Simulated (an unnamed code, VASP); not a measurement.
**Rb3Pt in VASP and in the unnamed code**

File INCAR:

```
PREC     = Accurate       # precision mode
ENCUT    = 520            # plane-wave cutoff, eV
EDIFF    = 1E-6           # SCF threshold, eV
ISMEAR   = -1             # smearing method
SIGMA    = 0.05           # smearing width, eV
LREAL    = False          # projectors in reciprocal space
LASPH    = True           # aspherical terms in the spheres
NELM     = 100            # most SCF steps
ALGO     = Fast           # electronic algorithm
ISIF     = 2              # what is computed and relaxed
LWAVE    = False          # write WAVECAR
LCHARG   = False          # write CHGCAR
GGA      = PE             # functional
NBANDS   = 26             # bands
```

The input KPOINTS:

```
Automatic mesh
0
Gamma
  5 5 5
```

POSCAR

```
Rb3Pt
1.0
    5.4987900000      0.0000000000      0.0000000000
    0.0000000000      5.4987900000      0.0000000000
    0.0000000000      0.0000000000      5.4987900000
Pt Rb
1 3
Direct
    0.4942470000      0.5048910000      0.4986380000
    0.5014960000     -0.0073890000      0.0026140000
   -0.0022410000      0.4998900000     -0.0036470000
    0.0043340000      0.0155230000      0.5057980000
```

Contents of input.yaml:

```yaml
crystal:
  lattice:
    - [5.49879, 0.0, 0.0]
    - [0.0, 5.49879, 0.0]
    - [0.0, 0.0, 5.49879]
  atoms:
    - { symbol: Pt, position: [0.494247, 0.504891, 0.498638] }
    - { symbol: Rb, position: [0.501496, -0.007389, 0.002614] }
    - { symbol: Rb, position: [-0.002241, 0.49989, -0.003647] }
    - { symbol: Rb, position: [0.004334, 0.015523, 0.505798] }
hamiltonian:
  xc: pbe
  pseudopotentials: { kind: paw }
kpoints:
  mp_grid: { grid: [5, 5, 5] }
scf:
  occupations: { method: fermi_dirac, width: 0.05 }
output:
  forces: true
  stress: true
  eigenvalues: true
```

Change from the starting cell: atoms moved at random, drawn with an rms of 0.05 Å.

Alike in both runs: task single point; functional PBE; k mesh 5 × 5 × 5; occupations fermi-dirac, width 0.05 eV; no spin polarisation.

|  | VASP | unnamed code |
| --- | --- | --- |
| version | VASP 6.6.1 | unnamed code |
| potentials or method | VASP PAW PBE potentials, release 64 (Pt, Rb_sv) | unnamed-code PAW |
| plane-wave cutoff (eV) | 520 | 420 |
| valence electrons in the cell | 37 | 45 |

VASP gave:

* gap on the k mesh at the Fermi level (eV): none
* pressure (GPa): -0.1
* rms of the force components (eV/Å): 0.029

Estimate the unnamed code's values.

gap on the k mesh at the Fermi level (eV): none; pressure (GPa): -0.1; rms of the force components (eV/Å): 0.028.

Atom by atom the forces differ by 0.000 eV/Å (rms over components). A gap of «none» marks a metal or a gap that the smearing closes. The functional is the same, so the differences come from potentials, cutoffs and numerics. VASP's potentials hold 37 valence electrons a cell and the unnamed code's 45, so a difference there can come from the potentials and not from the codes.

Spin-orbit coupling is off throughout.

How long it took:

|  | VASP | unnamed code |
| --- | --- | --- |
| wall time | not given | 21 s |
| run on | 1 core | 2 threads |
| processor | Intel Xeon 6975P-C (Granite Rapids) | Intel Xeon at 2.5 GHz (Skylake/Cascade Lake) |
| launch command | `mpirun -np 1 vasp_std > vasp.out` | `dft run input.yaml --threads 2 --pin off --max-ram 5120MiB --backend cpu --events-out ev --progress --plain --runs-dir out` |

Each time is that of a single run on a host shared with other jobs, which can slow it. A run may also have computed things that aren't shown. The unnamed code was a development build. These times show the scale of the cost.
